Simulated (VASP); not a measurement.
# GaN in VASP: single point with r2SCAN

Aim: the single point of GaN with r2SCAN.

Program: VASP 6.6.1. These are calculated values, not measurements. Logs are shortened: lines on timing, memory, paths and dates and some standing lists are left out, and cuts for length are marked.

## Step 1: The cell of the first run

The cell holds a slab with vacuum, 2 atoms: a = 3.214 Å, b = 3.214 Å, c = 21.600 Å, α = 90.00°, β = 90.00°, γ = 120.00°.

## Step 2: Single point, r2SCAN

The input, POSCAR:

```
GaN
1.0
    3.2136790652      0.0000000000      0.0000000000
   -1.6068395326      2.7831277101      0.0000000000
    0.0000000000      0.0000000000     21.6000000000
Ga N
1 1
Direct
    0.3333333333      0.6666666667      0.6563936599
    0.0000000000      0.0000000000      0.6567307644
```

The input, INCAR.step1:

```
PREC     = Accurate       # precision mode
ENCUT    = 580            # plane-wave cutoff, eV
ISMEAR   = 0              # smearing method
SIGMA    = 0.04           # smearing width, eV
LREAL    = False          # projectors in reciprocal space
LASPH    = True           # aspherical terms in the spheres
NELM     = 120            # most SCF steps
LDIPOL   = True         
IDIPOL   = 3            
DIPOL    = 0.5 0.5 0.657
NBANDS   = 16             # bands
GGA      = PE             # functional
ALGO     = Normal         # electronic algorithm
EDIFF    = 1E-5           # SCF threshold, eV
LWAVE    = True           # write WAVECAR
LCHARG   = False          # write CHGCAR
GGA_COMPAT= False        
NELMDL   = -8
```

The input, INCAR.step2:

```
PREC     = Accurate       # precision mode
ENCUT    = 580            # plane-wave cutoff, eV
EDIFF    = 1E-6           # SCF threshold, eV
ISMEAR   = 0              # smearing method
SIGMA    = 0.04           # smearing width, eV
LREAL    = False          # projectors in reciprocal space
LASPH    = True           # aspherical terms in the spheres
NELM     = 120            # most SCF steps
ALGO     = Normal         # electronic algorithm
ISIF     = 2              # what is computed and relaxed
LWAVE    = False          # write WAVECAR
LCHARG   = False          # write CHGCAR
LDIPOL   = True         
IDIPOL   = 3            
DIPOL    = 0.5 0.5 0.657
METAGGA  = R2SCAN         # meta-GGA
LMIXTAU  = True         
NBANDS   = 16             # bands
ISTART   = 1            
GGA_COMPAT= False
```

The input, KPOINTS:

```
regular mesh
0
Gamma
  12 12 1
```

Potentials or basis: VASP PAW PBE potentials, release 64 (Ga_d, N).

Launch:

```sh
cat potpaw_PBE.64/Ga_d/POTCAR potpaw_PBE.64/N/POTCAR > POTCAR
cp INCAR.step1 INCAR
mpirun -np 1 vasp_std > vasp.out
cp INCAR.step2 INCAR
mpirun -np 1 vasp_std > vasp.out
```

OUTCAR:

```text
PREC = Accurate
   ENCUT = 580
   EDIFF = 1E-6
   ISMEAR = 0
   LREAL = False
   LASPH = True
   NELM = 120
   ISIF = 2
   METAGGA = R2SCAN
   ISTART = 1

 ion  position               nearest neighbor table
   1  0.333  0.667  0.656-   2 1.86   2 1.86   2 1.86
   2  0.000  0.000  0.657-   1 1.86   1 1.86   1 1.86

  LATTYP: Found a hexagonal cell.
 ALAT       =     3.2136790652
 C/A-ratio  =     6.7212685404

  Lattice vectors:

 A1 = (   3.2136790652,   0.0000000000,   0.0000000000)
 A2 = (  -1.6068395326,   2.7831277101,   0.0000000000)
 A3 = (   0.0000000000,   0.0000000000,  21.6000000000)

Analysis of symmetry for initial positions (statically):
=====================================================================
 Subroutine PRICEL returns:
 Original cell was already a primitive cell.

 Routine SETGRP: Setting up the symmetry group for a
 hexagonal supercell.

 Subroutine GETGRP returns: Found  6 space group operations
 (whereof  6 operations were pure point group operations)
 out of a pool of 24 trial point group operations.

The static configuration has the point symmetry C_3v.

Analysis of symmetry for dynamics (positions and initial velocities):
=====================================================================
 Subroutine PRICEL returns:
 Original cell was already a primitive cell.

 Routine SETGRP: Setting up the symmetry group for a
 hexagonal supercell.

 Subroutine GETGRP returns: Found  6 space group operations
 (whereof  6 operations were pure point group operations)
 out of a pool of 24 trial point group operations.

The dynamic configuration has the point symmetry C_3v.

 Subroutine INISYM returns: Found  6 space group operations
 (whereof  6 operations are pure point group operations),
 and found     1 'primitive' translations

----------------------------------------------------------------------------------------

                                     Primitive cell

  volume of cell :     193.1921

  direct lattice vectors                    reciprocal lattice vectors
     3.213679065  0.000000000  0.000000000     0.311169840  0.179653991  0.000000000
    -1.606839533  2.783127710  0.000000000     0.000000000  0.359307982  0.000000000
     0.000000000  0.000000000 21.600000000     0.000000000  0.000000000  0.046296296

  length of vectors
     3.213679065  3.213679065 21.600000000     0.359307982  0.359307982  0.046296296

[... 72 lines left out ...]
   ENCUT  =  580.0 eV  42.63 Ry    6.53 a.u.   6.31  6.31 42.42*2*pi/ulx,y,z
   NELM   =    120;   NELMIN=  2; NELMDL=  0     # of ELM steps
   EDIFF  = 0.1E-05   stopping-criterion for ELM
   LREAL  =      F    real-space projection
[... 7 lines left out ...]
   TEBEG  =    0.0;   TEEND  =   0.0 temperature during run
   PSTRESS=    0.0 pullay stress
   NELECT =      18.0000    total number of electrons
   NUPDOWN=      -1.0000    fix difference up-down
   EMIN   =  10.00;   EMAX   =-10.00  energy-range for DOS
   EFERMI =   0.00;   METHOD = LEGACY
   ISMEAR =     0;   SIGMA  =   0.04  broadening in eV -4-tet -1-fermi 0-gaus
   EFERMI_NEDOS =   21; number of points for ismear=-14 and -15
   IALGO  =     38    algorithm
   IMIX   =      4    mixing-type and parameters
     AMIX     =   0.40;   BMIX     =  1.00
     AMIX_MAG =   1.60;   BMIX_MAG =  1.00
  volume/ion in A,a.u.               =      96.60       651.86
  Fermi-wavevector in a.u.,A,eV,Ry     =   0.742169  1.402495  7.494281  0.550814
  Thomas-Fermi vector in A             =   1.836983
   LORBIT       =      0    0 simple, 1 ext, 2 COOP (PROOUT), +10 PAW based schemes
   METAGGA = R2SCAN    functional components
   LHFCALC =     F    Hartree Fock is set to
   AEXX    =    0.0000 exact exchange contribution
   IVDW    =     0    specifies the selected vdW correction
   LEPSILON=     F    determine dielectric tensor
   LRPA    =     F    only Hartree local field effects (RPA)
 non-spin polarized calculation
 Gauss-broadening in eV      SIGMA  =   0.04
  energy-cutoff  :      580.00
  volume of cell :      193.19
 maximum number of plane-waves:      6157
 NGX is ok and might be reduce to    28
   NGX = 13   NGY = 13   NGZ = 85

 number of electron      18.0000003 magnetization

 dipolmoment           0.000000      0.000000      0.002254 electrons x Angstroem

 Free energy of the ion-electron system (eV)
  ---------------------------------------------------
  ext. energy  EPLUGINS =         0.00000000
  ---------------------------------------------------
  free energy    TOTEN  =       -20.97249483 eV

  energy without entropy =      -20.97249483  energy(sigma->0) =      -20.97249483

 E-fermi :  -4.1506     XC(G=0):  -2.0296

 val. band max:       -4.3428057454   @ k =   0.3333   0.3333   0.0000
 cond. band min:      -1.7764485004   @ k =   0.0000   0.0000   0.0000
 fundamental gap:      2.5663572450
 Fermi energy:        -4.1506364156

 k-point     1 :       0.0000    0.0000    0.0000
  band No.  band energies     occupation
      1     -20.2768      2.00000
      2     -18.0417      2.00000
      3     -18.0417      2.00000
      4     -17.7779      2.00000
      5     -17.7779      2.00000
      6     -17.1779      2.00000
[... 338 lines left out ...]
      3     -17.8872      2.00000
      4     -17.8306      2.00000
      5     -17.7232      2.00000
      6     -15.7433      2.00000
[... 8 lines left out ...]
     15       7.4864      0.00000
     16       7.6493      0.00000

------------------------ aborting loop because EDIFF is reached ----------------------------------------

 vacuum level on the upper side and lower side of the slab       (xc-potential included)         0.008        -0.035

  FORCE on cell =-STRESS in cart. coord.  units (eV):
  Direction    XX          YY          ZZ          XY          YZ          ZX
  --------------------------------------------------------------------------------------
  -------------------------------------------------------------------------------------
  Total       -0.8989947     -0.8989947     -0.0180120      0.0000000     -0.0000000      0.0000000
  in kB       -7.4555263     -7.4555263     -0.1493770      0.0000000     -0.0000000      0.0000000
  external PRESSURE =      -5.0201432 kB  Pullay stress =       0.0000000 kB

 VOLUME and BASIS-vectors are now :
 -----------------------------------------------------------------------------
  energy-cutoff  :      580.00
  volume of cell :      193.19
      direct lattice vectors                 reciprocal lattice vectors
     3.213679065  0.000000000  0.000000000     0.311169840  0.179653991  0.000000000
    -1.606839533  2.783127710  0.000000000     0.000000000  0.359307982  0.000000000
     0.000000000  0.000000000 21.600000000     0.000000000  0.000000000  0.046296296

 POSITION                                       TOTAL-FORCE (eV/Angst)
 -----------------------------------------------------------------------------------
     -0.00000      1.85542     14.17810         0.000000      0.000000      0.029842
      0.00000      0.00000     14.18538        -0.000000     -0.000000     -0.029842
 -----------------------------------------------------------------------------------
    total drift:                                0.000004     -0.000002     -0.000790

  FREE ENERGIE OF THE ION-ELECTRON SYSTEM (eV)
  ---------------------------------------------------
  free  energy   TOTEN  =       -20.9724948318 eV

  energy  without entropy=      -20.9724948318  energy(sigma->0) =      -20.97249483

 vacuum level on the upper side and lower side of the slab         1.208         1.164
```

OUTCAR.step1:

```text
PREC = Accurate
   ENCUT = 580
   ISMEAR = 0
   LREAL = False
   LASPH = True
   NELM = 120
   GGA = PE
   EDIFF = 1E-5
   NELMDL = -8

 ion  position               nearest neighbor table
[... 577 lines left out ...]
     -0.00000      1.85542     14.17810         0.000000      0.000000      0.025264
      0.00000      0.00000     14.18538        -0.000000      0.000000     -0.025264
 -----------------------------------------------------------------------------------
    total drift:                                0.000002     -0.000001     -0.000624

  FREE ENERGIE OF THE ION-ELECTRON SYSTEM (eV)
  ---------------------------------------------------
  free  energy   TOTEN  =       -11.4554087260 eV

  energy  without entropy=      -11.4554087260  energy(sigma->0) =      -11.45540873

 vacuum level on the upper side and lower side of the slab         1.228         1.185
```

Wall time 6.9 min (1 thread of Intel Xeon (Emerald Rapids), shared host); peak memory 0.43 GiB.

Results:

- Free energy: -20.9725 eV
- Largest force: 0.030 eV/Å
- Band gap on the k mesh: 2.57 eV (least direct gap 2.81 eV)

Forces on the atoms (eV/Å):
```
Ga   0.000  0.000  0.030
N    0.000  0.000 -0.030
```

Caveat: the PAW data sets were made with another functional, which shifts forces and pressure a little.
